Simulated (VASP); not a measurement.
# VO2 (P4_2/mnm) in VASP: notebook, part 2 of 2

VASP 6.6.1.

## (3) Single point, revPBE+D3(BJ), collinear spin, ferromagnetic start

This run uses another cell than the first one, of 10.72 Å³/atom.

Contents of INCAR:

```
PREC = Accurate
ENCUT = 600
EDIFF = 1E-6
ISMEAR = -1
SIGMA = 0.05
LREAL = F
LASPH = T
NELM = 200
ALGO = Normal
ISIF = 2
LWAVE = F
LCHARG = F
ISPIN = 2
MAGMOM = 2 2 0 0 0 0
LORBIT = 11
LMAXMIX = 4
GGA = RE
IVDW = 12
NBANDS = 38
GGA_COMPAT = F
```

Contents of KPOINTS:

```
regular mesh
0
Gamma
  6 6 9
```

Contents of POSCAR:

```
VO2
1.0
    4.5665141372      0.0000000000      0.0000000000
    0.0000000000      4.5665141372      0.0000000000
    0.0000000000      0.0000000000      3.0845131470
V O
2 4
Direct
    0.5000000000      0.5000000000      0.5000000000
    0.0000000000      0.0000000000      0.0000000000
    0.2003580000      0.7996420000      0.5000000000
    0.7996420000      0.2003580000      0.5000000000
    0.7003580000      0.7003580000      0.0000000000
    0.2996420000      0.2996420000      0.0000000000
```

Potentials or basis: VASP PAW PBE potentials, release 64 (V_sv, O).

Run with:

```
cat potpaw_PBE.64/V_sv/POTCAR potpaw_PBE.64/O/POTCAR > POTCAR
mpirun -np 1 vasp_std > vasp.out
```

Wall time 9 min (1 thread of Oxide Virtual Turin-like, shared host); peak memory 0.32 GiB.

The run converged. Its results:

```
Free energy                                           : -51.9616 eV
Pressure                                              : -18.7 GPa
Largest force                                         : 0.220 eV/Å
Band gap on the k mesh                                : zero (filled and empty bands overlap)
Net moment                                            : 2.00 μB per cell
Site moments                                          : V +1.12; O -0.09 μB
Valence electrons inside the program's atomic spheres : V 11.31; O 5.01
Dispersion energy per atom                            : -0.430 eV
```

Forces in eV/Å, atoms in the order of the input:
```
V    0.000  0.000  0.000
V    0.000  0.000  0.000
O   -0.156  0.156  0.000
O    0.156 -0.156  0.000
O   -0.156 -0.156  0.000
O    0.156  0.156  0.000
```

Stress tensor (GPa, compression positive):
```
-13.56   0.00   0.00
  0.00 -13.56   0.00
  0.00   0.00 -29.01
```

Levels at points of the mesh, in eV from the Fermi level:
Spin up:
```tsv
k point	band 23	band 24	band 25	band 26	band 27	band 28	band 29	band 30
(0.00, 0.00, 0.00)	-1.38	-0.88	-0.74	-0.47	-0.30	-0.28	-0.28	1.71
(0.50, 0.00, 0.00)	-1.61	-1.61	-0.15	-0.15	0.40	0.40	0.92	0.92
(0.50, 0.50, 0.00)	-2.19	-2.19	-0.69	-0.69	-0.25	-0.25	1.30	1.30
```
Spin down:
```csv
k point,band 22,band 23,band 24,band 25,band 26,band 27
"(0.00, 0.00, 0.00)",-1.55,-1.55,-1.11,0.83,0.90,0.93
"(0.50, 0.00, 0.00)",-3.01,-1.79,-1.79,1.34,1.34,1.55
"(0.50, 0.50, 0.00)",-2.67,-2.29,-2.29,0.80,0.80,0.98
```

Caveat: the stress differs along the axes, from -29 to -14 GPa; the PAW data sets were made with another functional, which shifts forces and pressure a little; semilocal functionals often make such compounds metallic where correlation or magnetic order opens a gap, which also shifts bond lengths. With open d or f shells a metallic result of revPBE can be an artefact of self-interaction; +U or a hybrid may open a gap.

## (4) Single point, revPBE+D3(BJ), collinear spin, ferromagnetic start

This run uses another cell than the first one, of 10.93 Å³/atom.

Contents of INCAR:

```
  PREC = Accurate
  ENCUT = 600
  EDIFF = 1E-6
  ISMEAR = -1
  SIGMA = 0.05
  LREAL = F
  LASPH = T
  NELM = 200
  ALGO = Normal
  ISIF = 2
  LWAVE = F
  LCHARG = T
  ISPIN = 2
  MAGMOM = 2 2 0 0 0 0
  LORBIT = 11
  LMAXMIX = 4
  GGA = RE
  IVDW = 12
  LELF = T
  LVHAR = T
  NBANDS = 38
  GGA_COMPAT = F
```

KPOINTS is that of step 3.

POSCAR: that of step 3 with these lines changed.

```diff
@@ -2,5 +2,5 @@
 1.0
-    4.5665141372      0.0000000000      0.0000000000
-    0.0000000000      4.5665141372      0.0000000000
-    0.0000000000      0.0000000000      3.0845131470
+    4.5956009987      0.0000000000      0.0000000000
+    0.0000000000      4.5956009987      0.0000000000
+    0.0000000000      0.0000000000      3.1041602572
 V O
```

Run with:

```
cat potpaw_PBE.64/V_sv/POTCAR potpaw_PBE.64/O/POTCAR > POTCAR
mpirun -np 1 vasp_std > vasp.out
```

It took 10 min on 1 thread of Oxide Virtual Turin-like, shared host; peak memory 0.35 GiB.

Results (log left out):

| Quantity | Value |
| --- | --- |
| Free energy | -51.8102 eV |
| Pressure | -21.6 GPa |
| Largest force | 0.224 eV/Å |
| Band gap on the k mesh | zero (filled and empty bands overlap) |
| Net moment | 2.00 μB per cell |
| Site moments | V +1.13; O -0.09 μB |
| Valence electrons inside the program's atomic spheres | V 11.27; O 5.00 |
| Dispersion energy per atom | -0.421 eV |

Forces on the atoms (eV/Å):
```
V    0.000  0.000  0.000
V    0.000  0.000  0.000
O   -0.158  0.158  0.000
O    0.158 -0.158  0.000
O   -0.158 -0.158  0.000
O    0.158  0.158  0.000
```

Stress tensor (GPa, compression positive):
```
-16.68   0.00   0.00
  0.00 -16.68   0.00
  0.00   0.00 -31.44
```

Levels at points of the mesh, in eV from the Fermi level:
Spin up:
```csv
k point,band 23,band 24,band 25,band 26,band 27,band 28,band 29,band 30
"(0.00, 0.00, 0.00)",-1.32,-0.82,-0.72,-0.46,-0.28,-0.26,-0.26,1.64
"(0.50, 0.00, 0.00)",-1.53,-1.53,-0.15,-0.15,0.40,0.40,0.91,0.91
"(0.50, 0.50, 0.00)",-2.12,-2.12,-0.67,-0.67,-0.23,-0.23,1.28,1.28
```
Spin down:
```
           k point  band 21  band 22  band 23  band 24  band 25  band 26  band 27  band 28
(0.00, 0.00, 0.00)    -1.87    -1.50    -1.50    -1.07     0.88     0.92     0.97     0.97
(0.50, 0.00, 0.00)    -2.93    -2.93    -1.73    -1.73     1.37     1.37     1.54     1.54
(0.50, 0.50, 0.00)    -2.60    -2.60    -2.24    -2.24     0.85     0.85     1.00     1.00
```

Caveat: the stress differs along the axes, from -31 to -17 GPa; the PAW data sets were made with another functional, which shifts forces and pressure a little; semilocal functionals often make such compounds metallic where correlation or magnetic order opens a gap, which also shifts bond lengths. With open d or f shells a metallic result of revPBE can be an artefact of self-interaction; +U or a hybrid may open a gap.

## (5) Summary

```tsv
task	level	cell	gap on the mesh (eV)	pressure (GPa)	moment (μB)	largest force (eV/Å)
relaxation of cell and atoms	BLYP+D3(BJ)	relaxed from a = 4.507, b = 4.507, c = 3.044 Å, 6 atoms	none	0.1	2.00	-
single point	revPBE+D3(BJ)	a = 4.567, b = 4.567, c = 3.085 Å, 6 atoms	none	-18.7	2.00	0.22
single point	revPBE+D3(BJ)	a = 4.596, b = 4.596, c = 3.104 Å, 6 atoms	none	-21.6	2.00	0.22
```

Alike in all rows: potentials or basis VASP PAW PBE potentials, release 64 (V_sv, O); spin collinear, ferromagnetic start; k mesh 6 × 6 × 9; cutoff (eV) 600; smearing fermi-dirac 0.05 eV.

Caveats: the PAW data sets were made with another functional, which shifts forces and pressure a little; semilocal functionals often make such compounds metallic where correlation or magnetic order opens a gap, which also shifts bond lengths; the stress differs along the axes, from -29 to -14 GPa (at least some runs); the stress differs along the axes, from -31 to -17 GPa (at least some runs).

Absolute energies hang on the potentials; compare differences alone.
